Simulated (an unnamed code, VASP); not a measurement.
## One calculation of PdSO, two programs

```
Pd O S
1.0
     3.28952    0.00000    0.00000
    -1.64476    2.84881    0.00000
     0.00000    0.00000   29.16413
Pd O S
1 1 1
Cartesian
  0.0000 0.0000 9.1005
  0.0000 1.8992 10.0620
  1.6448 0.9496 7.8376
```

Alike in both runs: task single point; functional PBE; k mesh 12 × 12 × 1; no spin polarisation.

|  | VASP | unnamed code |
| --- | --- | --- |
| version | VASP 6.6.1 | unnamed code |
| potentials or method | VASP PAW PBE potentials, release 64 (Pd, O, S) | plane waves, PAW |
| plane-wave cutoff (eV) | 520 | 420 |
| occupations | gaussian, width 0.01 eV | fixed |
| valence electrons in the cell | 22 | 30 |

|  | VASP | unnamed code | unnamed code less VASP |
| --- | --- | --- | --- |
| gap on the k mesh at the Fermi level (eV) | 0.83 | 0.84 | +0.014 |
| rms of the force components (eV/Å) | 0.111 | 0.114 | +0.0030 |

Atom by atom the forces differ by 0.009 eV/Å (rms over components). VASP's potentials hold 22 valence electrons a cell and the unnamed code's 30, so a difference there can come from the potentials and not from the codes.

Time and hardware:

|  | VASP | unnamed code |
| --- | --- | --- |
| wall time | not given | 6.5 s |
| run on | 1 core | 2 threads |
| processor | AMD EPYC 7R13 (Zen 3) | Arm Neoverse V2 |
| launch command | `mpirun -np 1 vasp_std > vasp.out` | `dft run input.yaml --threads 2 --pin off --max-ram 2764MiB --backend cpu --events-out ev --progress --plain --runs-dir out` |

Each time is that of a single run on a shared host, so it is rough. A time includes anything else that the run computed. The unnamed code was a development build.
